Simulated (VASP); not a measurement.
# CrSeO in VASP: relaxation of cell and atoms with PBE

Aim: the relaxation of cell and atoms of CrSeO with PBE.

Program: VASP 6.6.1. These are calculated values, not measurements. Logs are shortened: lines on timing, memory, paths and dates and some standing lists are left out, and cuts for length are marked.

## Step 1: The cell of the first run

The cell holds a slab with vacuum, 3 atoms: a = 3.342 Å, b = 3.342 Å, c = 18.000 Å, α = 90.00°, β = 90.00°, γ = 120.00°.

## Step 2: Relaxation of cell and atoms, PBE

INCAR

```
ALGO     = Normal         # electronic algorithm
DIPOL    = 0.5 0.5 0.500
EDIFF    = 1E-7           # SCF threshold, eV
EDIFFG   = -0.005         # ionic threshold
ENCUT    = 700            # plane-wave cutoff, eV
GGA      = PE             # functional
GGA_COMPAT= False        
IBRION   = 2              # ionic algorithm
IDIPOL   = 3            
ISIF     = 3              # what is computed and relaxed
ISMEAR   = -1             # smearing method
LASPH    = True           # aspherical terms in the spheres
LATTICE_CONSTRAINTS= .TRUE. .TRUE. .FALSE.
LCHARG   = False          # write CHGCAR
LDIPOL   = True         
LREAL    = False          # projectors in reciprocal space
LWAVE    = False          # write WAVECAR
NELM     = 120            # most SCF steps
NELMDL   = -8           
NELMIN   = 4            
NSW      = 80             # ionic steps
PREC     = Accurate       # precision mode
SIGMA    = 0.02           # smearing width, eV
```

KPOINTS

```
k-points
0
Gamma
  12 12 1
```

POSCAR

```
CrSeO
1.0
    3.3424520900      0.0000000000      0.0000000000
   -1.6712260450      2.8946484209      0.0000000000
    0.0000000000      0.0000000000     18.0000000000
Cr O Se
1 1 1
Direct
    0.0000000000      0.0000000000      0.5000000000
    0.3333333333      0.6666666667      0.5754536329
    0.6666666667      0.3333333333      0.4245463671
```

Potentials or basis: VASP PAW PBE potentials, release 64 (Cr_pv, O, Se).

Launch:

```bash
$ cat potpaw_PBE.64/Cr_pv/POTCAR potpaw_PBE.64/O/POTCAR potpaw_PBE.64/Se/POTCAR > POTCAR
$ mpirun -np 1 vasp_std > vasp.out
```

OUTCAR:

```text
EDIFF = 1E-7
   EDIFFG = -0.005
   ENCUT = 700
   GGA = PE
   IBRION = 2
   ISIF = 3
   ISMEAR = -1
   LASPH = True
   LREAL = False
   NELM = 120
   NELMDL = -8
   NELMIN = 4
   NSW = 80
   PREC = Accurate

 ion  position               nearest neighbor table
   1  0.000  0.000  0.500-   2 2.36   3 2.36   3 2.36   2 2.36   3 2.36   2 2.36
   2  0.333  0.667  0.575-   1 2.36   1 2.36   1 2.36
   3  0.667  0.333  0.425-   1 2.36   1 2.36   1 2.36

  LATTYP: Found a hexagonal cell.
 ALAT       =     3.3424520900
 C/A-ratio  =     5.3852679157

  Lattice vectors:

 A1 = (   3.3424520900,   0.0000000000,   0.0000000000)
 A2 = (  -1.6712260450,   2.8946484209,   0.0000000000)
 A3 = (   0.0000000000,   0.0000000000,  18.0000000000)

Analysis of symmetry for initial positions (statically):
=====================================================================
 Subroutine PRICEL returns:
 Original cell was already a primitive cell.

 Routine SETGRP: Setting up the symmetry group for a
 hexagonal supercell.

 Subroutine GETGRP returns: Found  6 space group operations
 (whereof  6 operations were pure point group operations)
 out of a pool of 24 trial point group operations.

The static configuration has the point symmetry C_3v.

Analysis of symmetry for dynamics (positions and initial velocities):
=====================================================================
 Subroutine PRICEL returns:
 Original cell was already a primitive cell.

 Routine SETGRP: Setting up the symmetry group for a
 hexagonal supercell.

 Subroutine GETGRP returns: Found  6 space group operations
 (whereof  6 operations were pure point group operations)
 out of a pool of 24 trial point group operations.

The dynamic configuration has the point symmetry C_3v.

 Subroutine INISYM returns: Found  6 space group operations
 (whereof  6 operations are pure point group operations),
 and found     1 'primitive' translations

----------------------------------------------------------------------------------------

                                     Primitive cell

  volume of cell :     174.1540

  direct lattice vectors                    reciprocal lattice vectors
     3.342452090  0.000000000  0.000000000     0.299181551  0.172732549  0.000000000
    -1.671226045  2.894648421  0.000000000     0.000000000  0.345465098  0.000000000
     0.000000000  0.000000000 18.000000000     0.000000000  0.000000000  0.055555556

  length of vectors
     3.342452090  3.342452090 18.000000000     0.345465098  0.345465098  0.055555556

  position of ions in fractional coordinates (direct lattice)
     0.000000000  0.000000000  0.500000000
     0.333333333  0.666666667  0.575453633
     0.666666667  0.333333333  0.424546367

  ion indices of the primitive-cell ions
   primitive index   ion index
                 1           1
                 2           2
                 3           3

----------------------------------------------------------------------------------------

 KPOINTS: k-points

Automatic generation of k-mesh.
 Grid dimensions read from file:
 generate k-points for:   12   12    1

 Generating k-lattice:

  Cartesian coordinates                     Fractional coordinates (reciprocal lattice)
     0.024931796  0.014394379  0.000000000     0.083333333 -0.000000000  0.000000000
     0.000000000  0.028788758  0.000000000     0.000000000  0.083333333  0.000000000
     0.000000000  0.000000000  0.055555556     0.000000000  0.000000000  1.000000000

  Length of vectors
     0.028788758  0.028788758  0.055555556

  Shift w.r.t. Gamma in fractional coordinates (k-lattice)
     0.000000000  0.000000000  0.000000000

 Subroutine IBZKPT returns following result:
 ===========================================

 Found     19 irreducible k-points:

 Following reciprocal coordinates:
            Coordinates               Weight
  0.000000  0.000000  0.000000      1.000000
  0.083333 -0.000000  0.000000      6.000000
  0.166667  0.000000  0.000000      6.000000
  0.250000 -0.000000  0.000000      6.000000
  0.333333  0.000000  0.000000      6.000000
  0.416667 -0.000000  0.000000      6.000000
[... 11 lines left out ...]
  0.333333  0.250000  0.000000     12.000000
  0.333333  0.333333  0.000000      2.000000
   k-points           NKPTS =     19   k-points in BZ     NKDIM =     19   number of bands    NBANDS=     16
   number of dos      NEDOS =    301   number of ions     NIONS =      3
   total plane-waves  NPLWV = 144000
   dimension x,y,z NGX =    30 NGY =   30 NGZ =  160
   dimension x,y,z NGXF=    60 NGYF=   60 NGZF=  320
   ions per type =               1   1   1
   NGX,Y,Z   is equivalent  to a cutoff of  14.92, 14.92, 14.78 a.u.
   NGXF,Y,Z  is equivalent  to a cutoff of  29.84, 29.84, 29.55 a.u.
 SYSTEM =  unknown system
   PREC   = accura    normal or accurate (medium, high low for compatibility)
   ISTART =      0    job   : 0-new  1-cont  2-samecut
   ICHARG =      2    charge: 1-file 2-atom 10-const
   ISPIN  =      1    spin polarized calculation?
   LNONCOLLINEAR =      F non collinear calculations
   LSORBIT =      F    spin-orbit coupling
   LASPH  =      T    aspherical Exc in radial PAW
   ENCUT  =  700.0 eV  51.45 Ry    7.17 a.u.   7.21  7.21 38.83*2*pi/ulx,y,z
   NELM   =    120;   NELMIN=  4; NELMDL= -8     # of ELM steps
   EDIFF  = 0.1E-06   stopping-criterion for ELM
   LREAL  =      F    real-space projection
   EDIFFG = -.5E-02   stopping-criterion for IOM
   NSW    =     80    number of steps for IOM
   IBRION =      2    ionic relax: 0-MD 1-quasi-New 2-CG
   NFREE  =      1    steps in history (QN), initial steepest desc. (CG)
   ISIF   =      3    stress and relaxation
   ISYM   =      2    0-nonsym 1-usesym 2-fastsym
   POTIM  = 0.5000    time-step for ionic-motion
   TEBEG  =    0.0;   TEEND  =   0.0 temperature during run
   PSTRESS=    0.0 pullay stress
   NELECT =      24.0000    total number of electrons
   NUPDOWN=      -1.0000    fix difference up-down
   EMIN   =  10.00;   EMAX   =-10.00  energy-range for DOS
   EFERMI =   0.00;   METHOD = LEGACY
   ISMEAR =    -1;   SIGMA  =   0.02  broadening in eV -4-tet -1-fermi 0-gaus
   EFERMI_NEDOS =   21; number of points for ismear=-14 and -15
   IALGO  =     38    algorithm
   IMIX   =      4    mixing-type and parameters
     AMIX     =   0.40;   BMIX     =  1.00
     AMIX_MAG =   1.60;   BMIX_MAG =  1.00
  volume/ion in A,a.u.               =      58.05       391.75
  Fermi-wavevector in a.u.,A,eV,Ry     =   0.845605  1.597961  9.728810  0.715047
  Thomas-Fermi vector in A             =   1.960819
   LORBIT       =      0    0 simple, 1 ext, 2 COOP (PROOUT), +10 PAW based schemes
   GGA     = PE    functional components
   LHFCALC =     F    Hartree Fock is set to
   AEXX    =    0.0000 exact exchange contribution
   IVDW    =     0    specifies the selected vdW correction
   LEPSILON=     F    determine dielectric tensor
   LRPA    =     F    only Hartree local field effects (RPA)
 conjugate gradient relaxation of ions
 non-spin polarized calculation
  energy-cutoff  :      700.00
  volume of cell :      174.15
 maximum number of plane-waves:      7359
 NGX is ok and might be reduce to    30
   NGX = 15   NGY = 15   NGZ = 77

--------------------------------------- Ionic step        1  -------------------------------------------

 number of electron      23.9999994 magnetization

 Free energy of the ion-electron system (eV)
  ---------------------------------------------------
  ext. energy  EPLUGINS =         0.00000000
  ---------------------------------------------------
  free energy    TOTEN  =       -18.19143059 eV

  energy without entropy =      -18.18568433  energy(sigma->0) =      -18.18855746

------------------------ aborting loop because EDIFF is reached ----------------------------------------

  FORCE on cell =-STRESS in cart. coord.  units (eV):
  Direction    XX          YY          ZZ          XY          YZ          ZX
  --------------------------------------------------------------------------------------
  -------------------------------------------------------------------------------------
  Total       -5.1404770     -5.1404770     -3.1136890     -0.0000000      0.0000000      0.0000000
  in kB      -47.2912159    -47.2912159    -28.6452285     -0.0000000      0.0000000      0.0000000
  external PRESSURE =     -41.0758868 kB  Pullay stress =       0.0000000 kB
[... 18 lines left out ...]
  FREE ENERGIE OF THE ION-ELECTRON SYSTEM (eV)
  ---------------------------------------------------
  free  energy   TOTEN  =       -18.1914305890 eV

  energy  without entropy=      -18.1856843251  energy(sigma->0) =      -18.18855746

 dipolmoment           0.000000      0.000000     -0.023405 electrons x Angstroem

--------------------------------------- Ionic step        2  -------------------------------------------

 number of electron      24.0000002 magnetization

------------------------ aborting loop because EDIFF is reached ----------------------------------------
[... 63 lines left out ...]
  FREE ENERGIE OF THE ION-ELECTRON SYSTEM (eV)
  ---------------------------------------------------
  free  energy   TOTEN  =       -20.6595835676 eV

  energy  without entropy=      -20.6561443074  energy(sigma->0) =      -20.65786394

[... ionic steps 4 to 11 ...]

--------------------------------------- Ionic step       12  -------------------------------------------

 number of electron      23.9999999 magnetization

------------------------ aborting loop because EDIFF is reached ----------------------------------------
[... 69 lines left out ...]
--------------------------------------- Ionic step       14  -------------------------------------------

 number of electron      23.9999999 magnetization

 dipolmoment           0.000000      0.000000      0.044121 electrons x Angstroem

 Free energy of the ion-electron system (eV)
  ---------------------------------------------------
  ext. energy  EPLUGINS =         0.00000000
  ---------------------------------------------------
  free energy    TOTEN  =       -20.66992844 eV

  energy without entropy =      -20.66651619  energy(sigma->0) =      -20.66822232

 E-fermi :  -1.5633     XC(G=0):  -3.8367

 val. band max:       -1.5850385685   @ k =   0.4167   0.1667   0.0000
 cond. band min:      -1.5444153333   @ k =   0.3333   0.3333   0.0000
 fundamental gap:      0.0406232352
 Fermi energy:        -1.5633282443

 k-point     1 :       0.0000    0.0000    0.0000
  band No.  band energies     occupation
      1     -45.3632      2.00000
      2     -45.3632      2.00000
      3     -45.3462      2.00000
      4     -21.3274      2.00000
      5     -17.0055      2.00000
      6      -7.8989      2.00000
[... 340 lines left out ...]
      5     -14.0932      2.00000
      6      -7.6924      2.00000
[... 8 lines left out ...]
     15      -0.1893      0.00000
     16       1.3262      0.00000

------------------------ aborting loop because EDIFF is reached ----------------------------------------

 vacuum level on the upper side and lower side of the slab       (xc-potential included)         0.365        -0.610

  FORCE on cell =-STRESS in cart. coord.  units (eV):
  Direction    XX          YY          ZZ          XY          YZ          ZX
  --------------------------------------------------------------------------------------
  -------------------------------------------------------------------------------------
  Total       -0.0040084     -0.0040084     -0.0286328      0.0000000      0.0000000      0.0000000
  in kB       -0.0451177     -0.0451177     -0.3222822      0.0000000      0.0000000      0.0000000
  external PRESSURE =      -0.1375059 kB  Pullay stress =       0.0000000 kB
[... 18 lines left out ...]
  FREE ENERGIE OF THE ION-ELECTRON SYSTEM (eV)
  ---------------------------------------------------
  free  energy   TOTEN  =       -20.6699284429 eV

  energy  without entropy=      -20.6665161945  energy(sigma->0) =      -20.66822232

 reached required accuracy - stopping structural energy minimisation

 vacuum level on the upper side and lower side of the slab         3.717         2.712
```

Wall time 22 min (1 thread of Intel Xeon Platinum 8124M at 3.00GHz (Skylake/Cascade Lake), shared host); peak memory 0.47 GiB.

What came out:

| Quantity | Value |
| --- | --- |
| Free energy | -20.6699 eV |
| Relaxed cell | a = 3.022 Å, b = 3.022 Å, c = 18.000 Å, α = 90.00°, β = 90.00°, γ = 120.00° |
| Space group after relaxing (to 0.1 Å) | P3m1 (No. 156) |
| Energy gained by relaxing | 826.2 meV/atom |
| Ionic steps | 14 |
| Largest force after relaxing | 0.004 eV/Å |
| Band gap on the k mesh | zero (bands 12 and 13 overlap by 0.69 eV) |

Forces on the atoms (eV/Å):
```
Cr   0.000  0.000  0.004
O    0.000  0.000 -0.001
Se   0.000  0.000 -0.003
```

The path:
```
step  energy change (eV)  largest force (eV/Å)  pressure (GPa)  volume (Å³)
   1              0.0000                5.2847           -4.11       174.15
   2             -2.3375                1.4889           -1.93       146.55
   3             -2.4682                0.4601           -0.02       140.85
   4             -2.4716                0.1663            0.54       139.53
   5             -2.4714                0.3133            0.26       140.18
   6             -2.4749                0.2541           -0.38       142.08
   7             -2.4750                0.2399           -0.27       141.77
   8             -2.4778                0.0492            0.05       141.44
   9             -2.4779                0.0485            0.01       141.48
  10             -2.4782                0.0473           -0.03       141.86
  11             -2.4784                0.0460           -0.09       142.28
  12             -2.4785                0.0189            0.03       142.23
  13             -2.4785                0.0158            0.00       142.24
  14             -2.4785                0.0040           -0.01       142.34
```

Final structure:
```
Cr O Se
1.0
     3.02181    0.00000    0.00000
    -1.51091    2.61697    0.00000
     0.00000    0.00000   18.00000
Cr O Se
1 1 1
Direct
  0.00000 0.00000 0.51878
  0.33333 0.66667 0.56148
  0.66667 0.33333 0.41974
```

Caveat: the volume moved by over 15 % at a fixed basis, so the end points are rough; the relaxation moved the vacuum too, so the length across it says nothing of the material; the run has no spin polarisation; semilocal functionals often make such compounds metallic where correlation or magnetic order opens a gap, which also shifts bond lengths. Spin polarisation is off, so any magnetic state and its effect on volume and gap are missing.

The gap in the log of VASP goes by the Fermi energy; the results here count the filled bands.